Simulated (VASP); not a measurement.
Wanted: the native input for a VASP 6.6.1 run.

```
Task                   : single point
Functional             : PBEsol
Potentials or basis    : VASP PAW PBE potentials, release 64 (Pa, Au, Ge_d)
Cutoff                 : 520 eV
k mesh                 : 8 × 8 × 8
Occupations            : gaussian, width 0.05 eV
Spin                   : collinear spin
Starting moments       : [0.05, 0.0, 0.0] μB
Dipole correction      : no
Further INCAR settings : ALGO = Normal; EDIFF = 1e-06; NBANDS = 30
```

The structure of PaGeAu lies in POSCAR:

```
PaGeAu
1.0
    4.3098574164      0.0000000000      0.0000000000
   -2.1549287082      3.7324460093      0.0000000000
    0.0000000000      0.0000000000      3.8397760160
Pa Au Ge
1 1 1
Direct
    0.0000000000      0.0000000000      0.0000000000
    0.6666666667      0.3333333333      0.5000000000
    0.3333333333      0.6666666667      0.5000000000
```

One way to write it, as run:

INCAR

```
ALGO     = Normal         # electronic algorithm
EDIFF    = 1E-6           # SCF threshold, eV
ENCUT    = 520            # plane-wave cutoff, eV
GGA      = PS             # functional
ISIF     = 2              # what is computed and relaxed
ISMEAR   = 0              # smearing method
ISPIN    = 2              # spin polarisation
LASPH    = T              # aspherical terms in the spheres
LCHARG   = F              # write CHGCAR
LMAXMIX  = 6              # l up to which the mixer works
LORBIT   = 11             # projections on sites
LREAL    = F              # projectors in reciprocal space
LWAVE    = F              # write WAVECAR
MAGMOM   = 0.05 0 0       # initial moments
NBANDS   = 30             # bands
NELM     = 150            # most SCF steps
PREC     = Accurate       # precision mode
SIGMA    = 0.05           # smearing width, eV
```

KPOINTS

```
k-points
0
Gamma
  8 8 8
```

Potentials or basis: VASP PAW PBE potentials, release 64 (Pa, Au, Ge_d).

Run with:

```sh
$ cat potpaw_PBE.64/Pa/POTCAR potpaw_PBE.64/Au/POTCAR potpaw_PBE.64/Ge_d/POTCAR > POTCAR
$ mpirun -np 1 vasp_std > vasp.out
```

It gave:

```yaml
Pressure: -0.4 GPa
Band_gap_on_the_k_mesh: 0.02 eV (least direct gap 0.13 eV)
Net_moment: 0.00 μB per cell
Valence_electrons_inside_the_program's_atomic_spheres: Pa 10.47; Au 9.92; Ge 12.49
```

Caveat: the PAW data sets were made with another functional, which shifts forces and pressure a little; spin-orbit coupling is left out, which moves the levels of the heavy elements.

Run time: 2.4 min on 1 thread of AMD EPYC 7R13 Processor (Zen 3), on a shared host, peak memory 0.3 GiB.
